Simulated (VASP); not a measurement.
LaYb2Al2:

```
CELL_PARAMETERS angstrom
0.00000 4.62138 0.00000
4.62138 0.00000 0.00000
2.31069 2.31069 -5.93016
ATOMIC_POSITIONS crystal
Al 0.75000 0.25000 0.50000
Al 0.25000 0.75000 0.50000
La 0.00000 0.00000 0.00000
Yb 0.37800 0.37800 0.24400
Yb 0.62200 0.62200 0.75600
```

```yaml
Program: VASP 6.6.1
Task: relaxation of cell and atoms
Functional: PBE
Potentials_or_basis: VASP PAW PBE potentials, release 64 (Al, La, Yb)
Cutoff: 690 eV
k_mesh: 4 × 4 × 4
Occupations: tetrahedron
Spin: no spin polarisation
```

At the start: pressure 5.9 GPa; volume 25.33 Å³/atom.

Question: Where does the relaxation end?

Answer: Over 21 steps the energy falls by 80.4 meV/atom and the volume is 28.70 Å³/atom (+13.3 %); space group I4/mmm (No. 139, to 0.1 Å) before and after.

The path:
```tsv
step	energy change (eV)	largest force (eV/Å)	pressure (GPa)	volume (Å³)
1	0.0000	0.5282	5.93	126.65
2	-0.3100	0.2190	0.02	144.62
3	-0.3099	0.2401	-0.12	145.31
4	-0.3427	0.0323	-0.23	146.04
5	-0.3569	0.1174	-0.24	146.57
6	-0.3571	0.3904	-0.37	147.54
7	-0.3613	0.2542	-0.26	147.05
8	-0.3743	0.2634	-1.01	145.91
9	-0.3963	0.1907	0.51	142.46
10	-0.4019	0.0438	0.06	143.74
11	-0.4017	0.0018	-0.25	144.10
12	-0.4019	0.0191	-0.01	143.95
13	-0.4018	0.0121	-0.01	144.00
14	-0.4018	0.0074	-0.18	144.05
15	-0.4018	0.0236	-0.01	143.65
16	-0.4018	0.0165	-0.18	143.73
17	-0.4018	0.0221	-0.01	143.68
18	-0.4018	0.0182	0.00	143.71
19	-0.4018	0.0176	-0.07	143.72
20	-0.4020	0.0033	0.10	143.49
21	-0.4020	0.0011	0.03	143.51
```

Final structure:
```yaml
crystal:
  lattice:
    - [0.00000, 4.60889, 0.00000]
    - [4.60889, 0.00000, 0.00000]
    - [2.30444, 2.30444, -6.75600]
  atoms:
    - { symbol: Al, position: [0.75000, 0.25000, 0.50000] }
    - { symbol: Al, position: [0.25000, 0.75000, 0.50000] }
    - { symbol: La, position: [0.00000, 0.00000, 0.00000] }
    - { symbol: Yb, position: [0.38454, 0.38454, 0.23091] }
    - { symbol: Yb, position: [0.61546, 0.61546, 0.76909] }
```

Caveat: the k points lie up to 0.36 Å⁻¹ apart in the final cell, too coarse for converged energies and pressures of a metal; tetrahedron occupations give inexact forces and stress in metals.

The PBE cell relaxation behind this (5 atoms in its input) took 57 min on 4 MPI ranks of AMD EPYC 7R13 (Zen 3). Command: `mpirun -np 4 vasp_std > vasp.out`. The host was shared with other jobs.
